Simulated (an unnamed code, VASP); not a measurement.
## Bi2Te2Se: VASP beside the unnamed code

INCAR

```
PREC = Accurate
ENCUT = 520
EDIFF = 1E-6
ISMEAR = 0
SIGMA = 0.01
LREAL = False
LASPH = True
NELM = 100
ALGO = Normal
ISIF = 2
LWAVE = False
LCHARG = False
GGA = CA
IBRION = 2
NSW = 80
EDIFFG = -0.003
```

File KPOINTS:

```
Automatic mesh
0
Gamma
  3 3 3
```

The input POSCAR:

```
Bi2Te2Se
1.0
    2.1609687617      1.2476358963     10.5855712543
   -2.1609687617      1.2476358963     10.5855712543
    0.0000000000     -2.4952717926     10.5855712543
Bi Te Se
2 2 1
Direct
    0.6082787600      0.6082787600      0.6082787600
    0.3917212400      0.3917212400      0.3917212400
    0.2195951300      0.2195951300      0.2195951300
    0.7804048700      0.7804048700      0.7804048700
    1.0000000000      0.0000000000      0.0000000000
```

Input for the unnamed code:

```yaml
crystal:
  lattice:
    - [2.1609687617, 1.2476358963, 10.5855712543]
    - [-2.1609687617, 1.2476358963, 10.5855712543]
    - [0.0, -2.4952717926, 10.5855712543]
  atoms:
    - { symbol: Bi, position: [0.60827876, 0.60827876, 0.60827876] }
    - { symbol: Bi, position: [0.39172124, 0.39172124, 0.39172124] }
    - { symbol: Te, position: [0.21959513, 0.21959513, 0.21959513] }
    - { symbol: Te, position: [0.78040487, 0.78040487, 0.78040487] }
    - { symbol: Se, position: [1.0, 0.0, 0.0] }
scf:
  occupations: { method: fixed }
output:
  forces: true
  stress: true
  eigenvalues: true
  write_density: true
  write_potential: true
  elf: true
  volumetric_format: npy
kpoints:
  mp_grid: { grid: [3, 3, 3] }
hamiltonian:
  xc: lda
relax:
  f_tol: 0.003
  max_steps: 60
```

Alike in both runs: task relaxation of the atoms; functional LDA; k mesh 3 × 3 × 3; no spin polarisation.

```csv
,VASP,unnamed code
version,VASP 6.6.1,unnamed code
potentials or method,"VASP PAW LDA potentials, release 64 (Bi_d, Te, Se)","scalar-relativistic, plane waves, PAW"
plane-wave cutoff (eV),520,420
occupations,"gaussian, width 0.01 eV",fixed
valence electrons in the cell,48,78
```

|  | VASP | unnamed code | unnamed code less VASP |
| --- | --- | --- | --- |
| gap on the k mesh at the Fermi level, each at its own relaxed structure (eV) | 0.38 | 0.40 | +0.012 |

LDA's correlation is that of Perdew and Zunger in VASP and of Perdew and Wang (1992) in the unnamed code. VASP's potentials hold 48 valence electrons a cell and the unnamed code's 78, so a difference there can come from the potentials and not from the codes. The unnamed code's warnings: stress scf threshold loose.

The k mesh is coarse, so the values compare programs but aren't converged. Neither program's run includes spin-orbit coupling.

Run times:

|  | VASP | unnamed code |
| --- | --- | --- |
| wall time | not given | 3 s |
| run on | 1 core | 8 threads |
| processor | Intel Xeon Platinum 8259CL (Skylake/Cascade Lake) | Intel Xeon Platinum 8375C (Ice Lake) |
| launch command | `mpirun -np 1 vasp_std > vasp.out` | `dft run input.yaml --threads 8 --pin off --max-ram 32768MiB --backend cpu --events-out ev --progress --plain --runs-dir out` |

Each time is that of a single run on a host shared with other jobs, which can slow it. The unnamed code's time covers its whole relaxation, of 5 steps. The unnamed code was a development build.
